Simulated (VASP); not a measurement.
# TiO: single point with r2SCAN

The system is TiO.

```
CELL_PARAMETERS angstrom
2.86229 0.00000 0.00000
-1.43115 2.47882 0.00000
0.00000 0.00000 2.86637
ATOMIC_POSITIONS crystal
Ti 0.66667 0.33333 0.00000
O 0.00000 0.00000 0.50000
```

```yaml
Program: VASP 6.6.1
Task: single point
Functional: r2SCAN
Potentials_or_basis: VASP PAW PBE potentials, release 64 (Ti_sv, O)
Cutoff: 660 eV
k_mesh: 18 × 18 × 14
Occupations: tetrahedron
Spin: no spin polarisation
```

```yaml
Pressure: -11.8 GPa
Band_gap_on_the_k_mesh: zero (bands 9 and 10 overlap by 0.03 eV)
```

Stress tensor (GPa, compression positive):
```
-12.00   0.00   0.00
  0.00 -12.00   0.00
  0.00   0.00 -11.52
```

Levels at points of the mesh, in eV from the Fermi level:
| k point | band 6 | band 7 | band 8 | band 9 | band 10 | band 11 | band 12 | band 13 |
| --- | --- | --- | --- | --- | --- | --- | --- | --- |
| (0.00, 0.00, 0.00) | -5.84 | -5.84 | -5.68 | -2.99 | 1.51 | 1.53 | 1.53 | 2.16 |
| (0.50, 0.00, 0.00) | -9.05 | -6.61 | -5.64 | -2.45 | 1.71 | 1.76 | 2.76 | 2.78 |
| (0.00, 0.00, 0.50) | -9.43 | -5.48 | -5.48 | -0.01 | -0.01 | 0.53 | 1.98 | 1.98 |
| (0.50, 0.00, 0.50) | -8.14 | -8.00 | -6.72 | -0.96 | 1.77 | 2.69 | 2.73 | 3.49 |

It took 3.8 min on 1 thread of Intel Xeon 8259CL, with other jobs on the host, peak memory 0.27 GiB.

Caveat: the cell stands under tension; the PAW data sets were made with another functional, which shifts forces and pressure a little; semilocal functionals often make such compounds metallic where correlation or magnetic order opens a gap, which also shifts bond lengths; tetrahedron occupations give inexact forces and stress in metals.
